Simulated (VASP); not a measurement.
## GeH2W8C8: relaxation of the atoms with PBE+D3(BJ)

GeH2W8C8, a slab with vacuum:

```
W C Ge H
1.0
     5.78320    0.00000    0.00000
    -2.89160    5.00840    0.00000
     0.00000    0.00000   17.24470
W C Ge H
8 8 1 2
Direct
  0.00000 0.00000 0.05799
  0.00000 0.00000 0.22209
  0.00000 0.50000 0.05799
  0.00000 0.50000 0.22209
  0.50000 0.00000 0.05799
  0.50000 0.00000 0.22209
  0.50000 0.50000 0.05799
  0.50000 0.50000 0.22209
  0.33333 0.16667 0.14004
  0.33333 0.16667 0.30413
  0.33333 0.66667 0.14004
  0.33333 0.66667 0.30413
  0.83333 0.16667 0.14004
  0.83333 0.16667 0.30413
  0.83333 0.66667 0.14004
  0.83333 0.66667 0.30413
  0.47706 0.96645 0.38880
  0.22311 0.83635 0.44412
  0.73101 0.09655 0.44412
```

```
Program                   : VASP 6.6.1
Task                      : relaxation of the atoms
Functional                : PBE
Dispersion                : D3(BJ)
Potentials or basis       : VASP PAW PBE potentials, release 64 (W_sv, C, Ge_d, H)
Cutoff                    : 520 eV
k mesh                    : 3 × 3 × 1
Occupations               : gaussian, width 0.15 eV
Spin                      : no spin polarisation
Dipole correction         : no
Atoms held fixed (from 0) : [0, 2, 4, 6]
Further INCAR settings    : LREAL = Auto; ALGO = Normal; EDIFF = 1e-06; IBRION = 2; EDIFFG = -0.03; NSW = 80
```

```json
{
  "Energy gained by relaxing": "163.8 meV/atom",
  "Ionic steps": "45",
  "Band gap on the k mesh": "zero (bands 80 and 81 overlap by 0.49 eV)",
  "Dispersion energy per atom": "-0.272 eV"
}
```

The path:
```
step  energy change (eV)  largest force on free atoms (eV/Å)  pressure (GPa)
   1              0.0000                              4.8202           -4.40
   3             -2.1269                              1.1313           -2.67
   5             -2.3265                              1.0679           -2.20
   7             -2.5825                              0.8506           -0.84
   9             -2.7678                              0.7542            0.53
  11             -2.8963                              0.5449            1.36
  13             -2.9525                              0.4678            1.35
  15             -2.9922                              0.2963            1.06
  17             -3.0153                              0.2260            0.88
  19             -3.0343                              0.2297            0.53
  21             -3.0428                              0.1816            0.56
  23             -3.0516                              0.1887            0.64
  25             -3.0658                              0.2736            0.78
  27             -3.0820                              0.1916            0.97
  29             -3.0897                              0.1489            1.18
  31             -3.0947                              0.1323            1.16
  33             -3.0984                              0.1253            1.10
  35             -3.1026                              0.0962            1.05
  37             -3.1072                              0.1252            0.87
  39             -3.1090                              0.1151            0.78
  41             -3.1104                              0.0713            0.80
  43             -3.1110                              0.0409            0.80
  45             -3.1113                              0.0263            0.82
```

Final structure:
```
CELL_PARAMETERS angstrom
5.78320 0.00000 0.00000
-2.89160 5.00840 0.00000
0.00000 0.00000 17.24470
ATOMIC_POSITIONS crystal
W 0.00000 0.00000 0.05799
W 0.00167 0.00028 0.22379
W 0.00000 0.50000 0.05799
W 0.00174 0.50248 0.22385
W 0.50000 0.00000 0.05799
W 0.50336 0.00228 0.22177
W 0.50000 0.50000 0.05799
W 0.49990 0.50054 0.22543
C 0.33355 0.16809 0.13496
C 0.33841 0.16645 0.29553
C 0.33353 0.66605 0.13499
C 0.33863 0.67367 0.29565
C 0.83392 0.16716 0.13383
C 0.83841 0.16985 0.28807
C 0.83249 0.66630 0.13492
C 0.83595 0.66865 0.29039
Ge 0.36712 0.93506 0.37581
H 0.09583 0.79965 0.41864
H 0.62509 0.06633 0.42409
```

Levels at points of the mesh, in eV from the Fermi level:
| k point | band 78 | band 79 | band 80 | band 81 | band 82 | band 83 | band 84 | band 85 |
| --- | --- | --- | --- | --- | --- | --- | --- | --- |
| (0.00, 0.00, 0.00) | 0.30 | 0.33 | 0.47 | 0.54 | 0.57 | 1.10 | 1.20 | 2.22 |

Wall time 100 min on 2 MPI ranks on Intel(R) Xeon(R) Platinum 8488C (Sapphire Rapids) (shared host), peak memory 0.83 GiB a rank.

Caveat: the k points lie up to 0.42 Å⁻¹ apart; there is no dipole correction, which matters where the two faces differ; spin-orbit coupling is left out, which moves the levels of the heavy elements.
